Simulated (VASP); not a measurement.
InP, 2 atoms in the cell. Symmetry: F-43m, No. 216, cubic system. The conventional cell has a = 5.919 Å, b = 5.919 Å, c = 5.919 Å, α = 90.00°, β = 90.00°, γ = 90.00°. In (site symmetry -43m) has 4 P at 2.56 Å within 3.4 Å. Within 3.4 Å of P (site symmetry -43m) lie 4 In at 2.56 Å. 

| Property | Result |
| --- | --- |
| Program | VASP 6.6.1 |
| Task | vibrations by perturbation theory |
| Functional | LDA |
| Potentials or basis | VASP PAW LDA potentials, release 64 (In_d, P) |
| Cutoff | 500 eV |
| k mesh | 7 × 7 × 7 |
| Occupations | methfessel-paxton, width 0.048 eV |
| Spin | no spin polarisation |
| Dipole correction | no |
| Further INCAR settings | ALGO = Normal; EDIFF = 1e-08; NBANDS = 16; IBRION = 8; NSW = 1 |

Potentials or basis: VASP PAW LDA potentials, release 64 (In_d, P).

Run with:

```sh
$ cat potpaw_LDA.64/In_d/POTCAR potpaw_LDA.64/P/POTCAR > POTCAR
$ mpirun -np 1 vasp_std > vasp.out
```

Hardware: 1 thread of Intel Xeon 8481C, with other jobs on the host.

**Question.** How long does it take, and how much memory?

**Answer.** Wall time 2.1 min on 1 thread of Intel Xeon 8481C (shared host), peak memory 0.27 GiB. Counts: scf iterations 47, k points 20.
